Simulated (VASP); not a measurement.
NaLiCl2, 4 atoms in the cell. It takes space group R-3m (No. 166, trigonal). The conventional cell has a = 3.783 Å, b = 3.783 Å, c = 18.743 Å, α = 90.00°, β = 90.00°, γ = 120.00°. Within 3.4 Å of Li (site symmetry -3m) lie 6 Cl at 2.61 Å. Na (site symmetry -3m) has 6 Cl at 2.76 Å within 3.6 Å. Within 3.4 Å of Cl (site symmetry 3m) lie 3 Li at 2.61 Å and 3 Na at 2.76 Å. 

```yaml
Program: VASP 6.6.1
Task: single point
Functional: PBE
Potentials_or_basis: VASP PAW PBE potentials, release 64 (Li_sv, Na_pv, Cl)
Cutoff: 750 eV
k_mesh: 4 × 4 × 4
Occupations: gaussian, width 0.01 eV
Spin: no spin polarisation
Dipole_correction: no
Further_INCAR_settings: ALGO = Normal; EDIFF = 1e-06; NBANDS = 20
```

Potentials or basis: VASP PAW PBE potentials, release 64 (Li_sv, Na_pv, Cl).

The run is started by

```bash
$ cat potpaw_PBE.64/Li_sv/POTCAR potpaw_PBE.64/Na_pv/POTCAR potpaw_PBE.64/Cl/POTCAR > POTCAR
$ mpirun -np 1 vasp_std > vasp.out
```

Hardware: 1 thread of AMD EPYC 7R43 64-Core Processor (Zen 3), with other jobs on the host.

**Question.** Estimate the wall time of this run.

**Answer.** It took 110 s on 1 thread of AMD EPYC 7R43 64-Core Processor (Zen 3), on a shared host, peak memory 0.45 GiB. Counts: scf iterations 12, k points 13.
